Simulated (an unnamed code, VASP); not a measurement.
# Sc2B2Sb: VASP beside the unnamed code

File INCAR:

```
ALGO = Normal
EDIFF = 1E-7
EDIFFG = -0.04
ENCUT = 600
GGA = PE
IBRION = 2
ISIF = 3
ISMEAR = 0
LASPH = True
LCHARG = False
LREAL = False
LWAVE = False
NELM = 80
NSW = 90
PREC = Accurate
SIGMA = 0.1
```

The input KPOINTS:

```
k-points
0
Gamma
  6 6 4
```

POSCAR

```
Sc2B2Sb
1.0
    4.1159717700      0.0000000000      0.0000000000
   -2.0579858900      3.5645361200      0.0000000000
    0.0000000000      0.0000000000      6.0244223500
Sc B Sb
2 2 1
Direct
    0.3333333300      0.6666666700      0.5000000000
    0.6666666700      0.3333333300      0.5000000000
    0.0000000000      0.0000000000      0.6600400000
    0.0000000000      0.0000000000      0.3399600000
    0.0000000000      0.0000000000      0.0000000000
```

Input for the unnamed code:

```yaml
crystal:
  lattice:
    - [4.11597177, 0.0, 0.0]
    - [-2.05798589, 3.56453612, 0.0]
    - [0.0, 0.0, 6.02442235]
  atoms:
    - { symbol: Sc, position: [0.33333333, 0.66666667, 0.5] }
    - { symbol: Sc, position: [0.66666667, 0.33333333, 0.5] }
    - { symbol: B, position: [0.0, 0.0, 0.66004] }
    - { symbol: B, position: [0.0, 0.0, 0.33996] }
    - { symbol: Sb, position: [0.0, 0.0, 0.0] }
basis:
  ecutwfc: 420
kpoints:
  mp_grid: { grid: [6, 6, 4] }
hamiltonian:
  xc: pbe
scf:
  occupations: { method: gaussian, width: 0.1 }
  lower_state_search: "off"
output:
  forces: true
  stress: true
  eigenvalues: true
relax:
  adjacent_minimum: "off"
  f_tol: 0.04
  max_steps: 70
  cell: { stress_tol: 0.4 }
```

Alike in both runs: task relaxation of cell and atoms; functional PBE; k mesh 6 × 6 × 4; occupations gaussian, width 0.1 eV; no spin polarisation.

```csv
,VASP,unnamed code
version,VASP 6.6.1,unnamed code
potentials or method,"VASP PAW PBE potentials, release 64 (Sc_sv, B, Sb)","scalar-relativistic, plane waves, PAW"
plane-wave cutoff (eV),600,420
valence electrons in the cell,33,43
```

The unnamed code gave:

```
gap on the k mesh at the Fermi level, each at its own relaxed structure (eV)  : none
relaxed volume (Å³/atom)                                                      : 20.03
relaxed length of the cell vector where the two differ most in proportion (Å) : 4.347
```

Which values does VASP return?

gap on the k mesh at the Fermi level, each at its own relaxed structure (eV): none; relaxed volume (Å³/atom): 20.18; relaxed length of the cell vector where the two differ most in proportion (Å): 4.361.

A gap of «none» marks a metal or a gap that the smearing closes. VASP's potentials hold 33 valence electrons a cell and the unnamed code's 43, so a difference there can come from the potentials and not from the codes.

Neither program's run includes spin-orbit coupling.

Wall times: PBE cell relaxation in the unnamed code, 23 s on one thread of Arm Neoverse V2. The times give a sense of scale, and aren't a controlled comparison. The hosts were shared, and the unnamed code was a development build.
